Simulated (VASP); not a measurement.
## Si3As2: single point with PBE

The system is Si3As2.

```
CELL_PARAMETERS angstrom
4.14391 0.00000 0.00000
0.00000 4.40580 0.00000
0.00000 0.00000 5.21910
ATOMIC_POSITIONS crystal
Si 0.00000 0.29711 0.50000
Si 0.00000 0.70289 0.50000
Si 0.50000 0.50000 0.50000
As 0.00000 0.00000 0.81714
As 0.00000 0.00000 0.18286
```

The cell was generated, and may not be a known phase.

```yaml
Program: VASP 6.6.1
Task: single point
Functional: PBE
Potentials_or_basis: VASP PAW PBE potentials, release 64 (Si, As)
Cutoff: 520 eV
k_mesh: 4 × 4 × 4
Occupations: gaussian, width 0.1 eV
Spin: no spin polarisation
```

The pressure is 57.8 GPa and the largest force is 9.087 eV/Å. The band gap on the k mesh is zero (bands 11 and 12 overlap by 2.18 eV).

Forces in eV/Å, atoms in the order of the input:
```
Si   0.000 -9.087  0.000
Si   0.000  9.087  0.000
Si   0.000  0.000  0.000
As   0.000  0.000 -6.620
As   0.000  0.000  6.620
```

Stress tensor (GPa, compression positive):
```
24.13  0.00  0.00
 0.00 74.64  0.00
 0.00  0.00 74.73
```

Levels at points of the mesh, in eV from the Fermi level:
| k point | band 9 | band 10 | band 11 | band 12 | band 13 | band 14 |
| --- | --- | --- | --- | --- | --- | --- |
| (0.00, 0.00, 0.00) | -2.46 | -1.65 | -0.90 | 0.10 | 1.45 | 1.90 |
| (0.50, 0.00, 0.00) | -2.55 | -2.29 | -0.34 | 0.39 | 1.72 | 2.79 |
| (0.00, 0.50, 0.00) | -2.83 | -1.38 | 0.71 | 1.32 | 1.55 | 2.12 |
| (0.50, 0.50, 0.00) | -1.29 | -0.96 | -0.71 | 2.03 | 2.91 | 3.31 |
| (0.00, 0.00, 0.50) | -3.26 | -1.80 | -1.49 | 0.24 | 1.52 | 1.52 |
| (0.50, 0.00, 0.50) | -2.22 | -1.46 | -1.23 | -0.43 | 0.53 | 4.21 |
| (0.00, 0.50, 0.50) | -2.91 | -2.09 | -1.90 | -0.50 | 0.21 | 2.90 |
| (0.50, 0.50, 0.50) | -1.96 | -1.43 | -1.11 | 1.42 | 2.93 | 3.02 |

It used 75 s of CPU time on 1 thread of Intel Xeon 8259CL, on a shared host.

Caveat: the k points lie up to 0.38 Å⁻¹ apart, too coarse for converged energies and pressures of a metal; forces of over 1 eV/Å act on the atoms, so gaps and moduli don't describe the material at rest.
